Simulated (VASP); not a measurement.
# Ge (Fmmm) in VASP: notebook

Runs on Ge. Level: PBE. Tasks: single point.

All numbers are computed with VASP 6.6.1; they aren't measurements. Logs are shortened: lines on timing, memory, paths and dates and some standing lists are left out, and cuts for length are marked.

### 1 The cell of the first run

The structure is orthorhombic, space group Fmmm (No. 69). Conventional cell: a = 5.154 Å, b = 5.654 Å, c = 10.022 Å, α = 90.00°, β = 90.00°, γ = 90.00°. Within 3.4 Å of Ge (site symmetry m2m) lie 8 Ge at 2.56 to 3.10 Å. Within 3.9 Å of Ge (site symmetry mm2) lie 16 Ge at 2.65 to 3.83 Å.

### 2 Single point, PBE

INCAR

```
SYSTEM = Ge
PREC     = Accurate       ! precision mode
ENCUT    = 520            ! plane-wave cutoff, eV
EDIFF    = 1E-7           ! SCF threshold, eV
ISMEAR   = -1             ! smearing method
SIGMA    = 0.05           ! smearing width, eV
LREAL    = .False.        ! projectors in reciprocal space
LASPH    = .True.         ! aspherical terms in the spheres
NELM     = 60             ! most SCF steps
ALGO     = Normal         ! electronic algorithm
ISIF     = 2              ! what is computed and relaxed
LWAVE    = .False.        ! write WAVECAR
LCHARG   = .False.        ! write CHGCAR
GGA      = PE             ! functional
NBANDS   = 36             ! bands
```

KPOINTS

```
Automatic mesh
0
Gamma
  7 7 7
  0 0 0
```

POSCAR

```
Ge
1.0
    0.0000000000      2.8268308174      5.0112343708
    2.5767983202      0.0000000000      5.0112343708
    2.5767983202      2.8268308174      0.0000000000
Ge
4
Direct
    0.7264900000      0.2735100000      0.7264900000
    0.2735100000      0.7264900000      0.2735100000
    0.2181330000      0.2181330000      0.7818670000
    0.7818670000      0.7818670000      0.2181330000
```

Potentials or basis: VASP PAW PBE potentials, release 64 (Ge_d).

On the command line:

```sh
$ cat potpaw_PBE.64/Ge_d/POTCAR > POTCAR
$ mpirun -np 1 vasp_std > vasp.out
```

OUTCAR:

```text
SYSTEM = Ge
   PREC = Accurate
   ENCUT = 520
   EDIFF = 1E-7
   ISMEAR = -1
   LREAL = .False.
   LASPH = .True.
   NELM = 60
   ISIF = 2
   GGA = PE

 ion  position               nearest neighbor table
   1  0.726  0.274  0.726-   2 2.56   2 2.59   2 2.59   3 2.68   4 2.68
   2  0.274  0.726  0.274-   1 2.56   1 2.59   1 2.59   3 2.68   4 2.68
   3  0.218  0.218  0.782-   4 2.65   4 2.65   1 2.68   2 2.68   4 2.90   4 2.90
   4  0.782  0.782  0.218-   3 2.65   3 2.65   1 2.68   2 2.68   3 2.90   3 2.90

  LATTYP: Found a face centered orthorhombic cell.
 ALAT       =     5.1535966404
 B/A-ratio  =     1.0970322339
 C/A-ratio  =     1.9447522654

  Lattice vectors:

 A1 = (   0.0000000000,   2.8268308174,   5.0112343708)
 A2 = (   2.5767983202,   0.0000000000,   5.0112343708)
 A3 = (   2.5767983202,   2.8268308174,   0.0000000000)

Analysis of symmetry for initial positions (statically):
=====================================================================
 Subroutine PRICEL returns:
 Original cell was already a primitive cell.

 Routine SETGRP: Setting up the symmetry group for a
 face centered orthorhombic supercell.

 Subroutine GETGRP returns: Found  8 space group operations
 (whereof  8 operations were pure point group operations)
 out of a pool of  8 trial point group operations.

The static configuration has the point symmetry D_2h.

Analysis of symmetry for dynamics (positions and initial velocities):
=====================================================================
 Subroutine PRICEL returns:
 Original cell was already a primitive cell.

 Routine SETGRP: Setting up the symmetry group for a
 face centered orthorhombic supercell.

 Subroutine GETGRP returns: Found  8 space group operations
 (whereof  8 operations were pure point group operations)
 out of a pool of  8 trial point group operations.

The dynamic configuration has the point symmetry D_2h.

 Subroutine INISYM returns: Found  8 space group operations
 (whereof  8 operations are pure point group operations),
 and found     1 'primitive' translations

----------------------------------------------------------------------------------------

                                     Primitive cell

  volume of cell :      73.0054

  direct lattice vectors                    reciprocal lattice vectors
     0.000000000  2.826830817  5.011234371    -0.194039245  0.176876521  0.099775816
     2.576798320  0.000000000  5.011234371     0.194039245 -0.176876521  0.099775816
     2.576798320  2.826830817  0.000000000     0.194039245  0.176876521 -0.099775816

  length of vectors
     5.753559106  5.634923203  3.825030987     0.280876745  0.280876745  0.280876745

  position of ions in fractional coordinates (direct lattice)
     0.726490000  0.273510000  0.726490000
     0.273510000  0.726490000  0.273510000
     0.218133000  0.218133000  0.781867000
     0.781867000  0.781867000  0.218133000

  ion indices of the primitive-cell ions
   primitive index   ion index
                 1           1
                 2           2
                 3           3
                 4           4

----------------------------------------------------------------------------------------

 KPOINTS: Automatic mesh

Automatic generation of k-mesh.
 Grid dimensions read from file:
 generate k-points for:    7    7    7

 Generating k-lattice:

  Cartesian coordinates                     Fractional coordinates (reciprocal lattice)
    -0.027719892  0.025268074  0.014253688     0.142857143  0.000000000  0.000000000
     0.027719892 -0.025268074  0.014253688     0.000000000  0.142857143  0.000000000
     0.027719892  0.025268074 -0.014253688     0.000000000  0.000000000  0.142857143

  Length of vectors
     0.040125249  0.040125249  0.040125249

  Shift w.r.t. Gamma in fractional coordinates (k-lattice)
     0.000000000  0.000000000  0.000000000

 Subroutine IBZKPT returns following result:
 ===========================================

 Found     64 irreducible k-points:

 Following reciprocal coordinates:
            Coordinates               Weight
  0.000000  0.000000  0.000000      1.000000
  0.142857  0.000000  0.000000      8.000000
  0.285714  0.000000  0.000000      8.000000
  0.428571  0.000000  0.000000      8.000000
  0.142857  0.142857  0.000000      2.000000
  0.285714  0.142857  0.000000      8.000000
[... 16 lines left out ...]
  0.000000  0.142857  0.142857      2.000000
  0.285714  0.142857  0.142857      4.000000
 [... further k-points ...]
   k-points           NKPTS =     64   k-points in BZ     NKDIM =     64   number of bands    NBANDS=     36
   number of dos      NEDOS =    301   number of ions     NIONS =      4
   total plane-waves  NPLWV =  56448
   dimension x,y,z NGX =    48 NGY =   42 NGZ =   28
   dimension x,y,z NGXF=    96 NGYF=   84 NGZF=   56
   ions per type =               4
   NGX,Y,Z   is equivalent  to a cutoff of  13.87, 12.39, 12.17 a.u.
   NGXF,Y,Z  is equivalent  to a cutoff of  27.74, 24.78, 24.34 a.u.
 SYSTEM =  Ge
   PREC   = accura    normal or accurate (medium, high low for compatibility)
   ISTART =      0    job   : 0-new  1-cont  2-samecut
   ICHARG =      2    charge: 1-file 2-atom 10-const
   ISPIN  =      1    spin polarized calculation?
   LNONCOLLINEAR =      F non collinear calculations
   LSORBIT =      F    spin-orbit coupling
   LASPH  =      T    aspherical Exc in radial PAW
   ENCUT  =  520.0 eV  38.22 Ry    6.18 a.u.  10.70 10.48  7.11*2*pi/ulx,y,z
   NELM   =     60;   NELMIN=  2; NELMDL= -5     # of ELM steps
   EDIFF  = 0.1E-06   stopping-criterion for ELM
   LREAL  =      F    real-space projection
   EDIFFG = 0.1E-05   stopping-criterion for IOM
   NSW    =      0    number of steps for IOM
   IBRION =     -1    ionic relax: 0-MD 1-quasi-New 2-CG
   NFREE  =      0    steps in history (QN), initial steepest desc. (CG)
   ISIF   =      2    stress and relaxation
   ISYM   =      2    0-nonsym 1-usesym 2-fastsym
   POTIM  = 0.5000    time-step for ionic-motion
   TEBEG  =    0.0;   TEEND  =   0.0 temperature during run
   PSTRESS=    0.0 pullay stress
   NELECT =      56.0000    total number of electrons
   NUPDOWN=      -1.0000    fix difference up-down
   EMIN   =  10.00;   EMAX   =-10.00  energy-range for DOS
   EFERMI =   0.00;   METHOD = LEGACY
   ISMEAR =    -1;   SIGMA  =   0.05  broadening in eV -4-tet -1-fermi 0-gaus
   EFERMI_NEDOS =   21; number of points for ismear=-14 and -15
   IALGO  =     38    algorithm
   IMIX   =      4    mixing-type and parameters
     AMIX     =   0.40;   BMIX     =  1.00
     AMIX_MAG =   1.60;   BMIX_MAG =  1.00
  volume/ion in A,a.u.               =      18.25       123.17
  Fermi-wavevector in a.u.,A,eV,Ry     =   1.498600  2.831944 30.556008  2.245803
  Thomas-Fermi vector in A             =   2.610338
   LORBIT       =      0    0 simple, 1 ext, 2 COOP (PROOUT), +10 PAW based schemes
   GGA     = PE    functional components
   LHFCALC =     F    Hartree Fock is set to
   AEXX    =    0.0000 exact exchange contribution
   IVDW    =     0    specifies the selected vdW correction
   LEPSILON=     F    determine dielectric tensor
   LRPA    =     F    only Hartree local field effects (RPA)
 non-spin polarized calculation
  energy-cutoff  :      520.00
  volume of cell :       73.01
 maximum number of plane-waves:      1986
 NGX is ok and might be reduce to    48

 number of electron      56.0000001 magnetization

 Free energy of the ion-electron system (eV)
  ---------------------------------------------------
  ext. energy  EPLUGINS =         0.00000000
  ---------------------------------------------------
  free energy    TOTEN  =       -17.08376157 eV

  energy without entropy =      -17.07234288  energy(sigma->0) =      -17.07805222

 E-fermi :   6.9681     XC(G=0): -11.3911

 val. band max:        6.9501351701   @ k =   0.4286  -0.2857   0.2857
 cond. band min:       6.9777310983   @ k =  -0.4286  -0.0000   0.1429
 fundamental gap:      0.0275959282
 Fermi energy:         6.9680700759

 k-point     1 :       0.0000    0.0000    0.0000
  band No.  band energies     occupation
      1     -17.8405      2.00000
      2     -17.7819      2.00000
      3     -17.7418      2.00000
      4     -17.7334      2.00000
      5     -17.7274      2.00000
      6     -17.7191      2.00000
[... 28 lines left out ...]
     35      14.5833      0.00000
     36      14.8256      0.00000

 k-point     2 :       0.1429    0.0000    0.0000
  band No.  band energies     occupation
      1     -17.8265      2.00000
      2     -17.7747      2.00000
      3     -17.7420      2.00000
      4     -17.7282      2.00000
      5     -17.7214      2.00000
      6     -17.7191      2.00000
[... 28 lines left out ...]
     35      14.0327      0.00000
     36      14.5473      0.00000

 k-point     3 :       0.2857    0.0000    0.0000
  band No.  band energies     occupation
      1     -17.7875      2.00000
      2     -17.7546      2.00000
      3     -17.7459      2.00000
      4     -17.7301      2.00000
      5     -17.7111      2.00000
      6     -17.7041      2.00000
[... 28 lines left out ...]
     35      14.0188      0.00000
     36      14.2247      0.00000

 k-point     4 :       0.4286    0.0000    0.0000
  band No.  band energies     occupation
      1     -17.7503      2.00000
      2     -17.7406      2.00000
      3     -17.7336      2.00000
      4     -17.7200      2.00000
      5     -17.7042      2.00000
      6     -17.6849      2.00000
[... 28 lines left out ...]
     35      13.6793      0.00000
     36      13.9063      0.00000

 k-point     5 :       0.1429    0.1429    0.0000
  band No.  band energies     occupation
      1     -17.8389      2.00000
      2     -17.7811      2.00000
      3     -17.7355      2.00000
      4     -17.7319      2.00000
      5     -17.7243      2.00000
      6     -17.7215      2.00000
[... 655 lines left out ...]
 k-point    22 :      -0.1429    0.0000    0.1429
  band No.  band energies     occupation
      1     -17.8041      2.00000
      2     -17.7690      2.00000
      3     -17.7415      2.00000
      4     -17.7247      2.00000
      5     -17.7196      2.00000
      6     -17.7102      2.00000
[... 28 lines left out ...]
     35      12.8555      0.00000
     36      13.9208      0.00000

 k-point    23 :       0.0000    0.1429    0.1429
  band No.  band energies     occupation
      1     -17.8053      2.00000
      2     -17.7700      2.00000
      3     -17.7489      2.00000
      4     -17.7242      2.00000
      5     -17.7206      2.00000
      6     -17.7188      2.00000
[... 28 lines left out ...]
     35      13.3783      0.00000
     36      14.7015      0.00000

 k-point    24 :       0.2857    0.1429    0.1429
  band No.  band energies     occupation
      1     -17.8264      2.00000
      2     -17.7634      2.00000
      3     -17.7427      2.00000
      4     -17.7311      2.00000
      5     -17.7211      2.00000
      6     -17.7142      2.00000
[... 28 lines left out ...]
     35      13.9087      0.00000
     36      14.6905      0.00000

 [... further k-points ...]

------------------------ aborting loop because EDIFF is reached ----------------------------------------

  FORCE on cell =-STRESS in cart. coord.  units (eV):
  Direction    XX          YY          ZZ          XY          YZ          ZX
  --------------------------------------------------------------------------------------
  -------------------------------------------------------------------------------------
  Total        2.0688511      2.5009039      2.0303593      0.0000000      0.0000000      0.0000000
  in kB       45.4030316     54.8848696     44.5582918      0.0000000      0.0000000      0.0000000
  external PRESSURE =      48.2820643 kB  Pullay stress =       0.0000000 kB

 VOLUME and BASIS-vectors are now :
 -----------------------------------------------------------------------------
  energy-cutoff  :      520.00
  volume of cell :       73.01
      direct lattice vectors                 reciprocal lattice vectors
     0.000000000  2.826830817  5.011234371    -0.194039245  0.176876521  0.099775816
     2.576798320  0.000000000  5.011234371     0.194039245 -0.176876521  0.099775816
     2.576798320  2.826830817  0.000000000     0.194039245  0.176876521 -0.099775816

 POSITION                                       TOTAL-FORCE (eV/Angst)
 -----------------------------------------------------------------------------------
      2.57680      4.10733      5.01123         0.000000     -0.029899     -0.000000
      2.57680      1.54633      5.01123         0.000000      0.029899     -0.000000
      2.57680      2.82683      2.18623         0.000000      0.000000      0.110827
      2.57680      2.82683      7.83624         0.000000      0.000000     -0.110827
 -----------------------------------------------------------------------------------
    total drift:                                0.000000      0.000000      0.000000

  FREE ENERGIE OF THE ION-ELECTRON SYSTEM (eV)
  ---------------------------------------------------
  free  energy   TOTEN  =       -17.0837615730 eV

  energy  without entropy=      -17.0723428764  energy(sigma->0) =      -17.07805222
```

It took 4 min on 1 thread of Intel Xeon 6975P-C, shared host; peak memory 0.29 GiB.

What came out:

```
Free energy            : -17.0838 eV
Pressure               : 4.8 GPa
Largest force          : 0.111 eV/Å
Band gap on the k mesh : zero (bands 28 and 29 overlap by 2.83 eV)
```

Forces on the atoms (eV/Å):
```
Ge   0.000 -0.030  0.000
Ge   0.000  0.030  0.000
Ge   0.000  0.000  0.111
Ge   0.000  0.000 -0.111
```

Caveat: the cell stands under pressure.

### 3 Single point, PBE

This run uses another cell than the first one, of 18.64 Å³/atom.

INCAR

```
SYSTEM = Ge
ALGO = Normal
EDIFF = 1E-7
ENCUT = 520
GGA = PE
ISIF = 2
ISMEAR = -1
LASPH = .True.
LCHARG = .True.
LELF = .True.
LREAL = .False.
LVHAR = .True.
LWAVE = .False.
NBANDS = 36
NELM = 60
PREC = Accurate
SIGMA = 0.05
```

KPOINTS

```
k-points
0
Gamma
  7 7 7
  0 0 0
```

POSCAR

```
Ge
1.0
    0.0000000000      2.8467387326      5.0465259165
    2.5949453852      0.0000000000      5.0465259165
    2.5949453852      2.8467387326      0.0000000000
Ge
4
Direct
    0.7264900000      0.2735100000      0.7264900000
    0.2735100000      0.7264900000      0.2735100000
    0.2181330000      0.2181330000      0.7818670000
    0.7818670000      0.7818670000      0.2181330000
```

Potentials or basis: VASP PAW PBE potentials, release 64 (Ge_d).

On the command line:

```sh
$ cat potpaw_PBE.64/Ge_d/POTCAR > POTCAR
$ mpirun -np 1 vasp_std > vasp.out
```

It took 3.9 min on 1 thread of Intel Xeon 6975P-C, shared host; peak memory 0.3 GiB.

It converged, with:

* Free energy: -17.1223 eV
* Pressure: 3.0 GPa
* Largest force: 0.091 eV/Å
* Band gap on the k mesh: zero (bands 28 and 29 overlap by 2.77 eV)

Forces in eV/Å, atoms in the order of the input:
```
Ge   0.000 -0.034  0.000
Ge   0.000  0.034  0.000
Ge   0.000  0.000  0.091
Ge   0.000  0.000 -0.091
```

Stress tensor (GPa, compression positive):
```
2.69 0.00 0.00
0.00 3.64 0.00
0.00 0.00 2.79
```

Levels at points of the mesh, in eV from the Fermi level:
```csv
k point,band 25,band 26,band 27,band 28,band 29,band 30,band 31,band 32
"(0.00, 0.00, 0.00)",-2.77,-2.42,-2.05,-1.90,-1.65,2.90,3.67,4.24
```

Caveat: the cell stands under pressure.

(Part 1 of 2 ends here.)

The gap in the log of VASP goes by the Fermi energy; the results here count the filled bands.